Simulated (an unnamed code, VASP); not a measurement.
Two plane-wave programs on Si16N

```
Si N
1.0
     0.00000    5.43000    5.43000
     5.43000    0.00000    5.43000
     5.43000    5.43000    0.00000
Si N
16 1
Direct
  0.98826 0.97929 0.04081
  0.11285 0.12627 0.14237
  0.96797 0.02641 0.51495
  0.10347 0.10260 0.66751
  0.98233 0.50005 0.00842
  0.14901 0.60825 0.10234
  0.09992 0.44291 0.46212
  0.07252 0.65582 0.63798
  0.48713 0.01023 0.01293
  0.61437 0.12518 0.14466
  0.47092 0.02868 0.51880
  0.59251 0.16123 0.63890
  0.51586 0.49912 0.00060
  0.60824 0.63475 0.14538
  0.47225 0.53682 0.51875
  0.62633 0.66095 0.63588
  0.89221 0.64882 0.55246
```

Alike in both runs: functional PBE; k mesh 2 × 2 × 2; occupations gaussian, width 0.02 eV; collinear spin.

The unnamed code relaxed the structure, and its values are those at the end. VASP's run is a single point on that final structure, the one shown.

|  | VASP | unnamed code |
| --- | --- | --- |
| version | VASP 6.6.1 | unnamed code |
| potentials or method | VASP PAW PBE potentials, release 64 (Si, N) | scalar-relativistic, plane waves, PAW |
| plane-wave cutoff (eV) | 520 | 420 |
| valence electrons in the cell | 69 | 69 |

VASP gave:

```
rms of the force components (eV/Å)                            : 0.008
net moment per atom (μB)                                      : 0.01
size of the moment on the site where the two differ most (μB) : 0.03
```

What did the unnamed code give for the same quantities?

rms of the force components (eV/Å): 0.006; net moment per atom (μB): 0.01; size of the moment on the site where the two differ most (μB): 0.01.

Site moments also hang on the region over which each program counts them. With one functional, cell and mesh, what is left measures potentials, basis and numerics. The unnamed code's warnings: filled band counts differ across k points, seeded moment not kept.

The k mesh is coarse, so the values compare programs but aren't converged.

Cost of the runs:

|  | unnamed code | VASP |
| --- | --- | --- |
| wall time | 207 s | not given |
| run on | 2 threads | 1 core |
| processor | Arm Neoverse V2 | Intel Xeon Platinum 8488C (Sapphire Rapids) |
| launch command | `dft run input.yaml --threads 2 --pin off --max-ram 5120MiB --backend cpu --events-out ev --progress --plain --runs-dir out` | `mpirun -np 1 vasp_std > vasp.out` |

Each run was timed once on a host shared with other jobs, which can slow it. The unnamed code's time covers its whole relaxation, of 24 steps. The unnamed code was a development build.
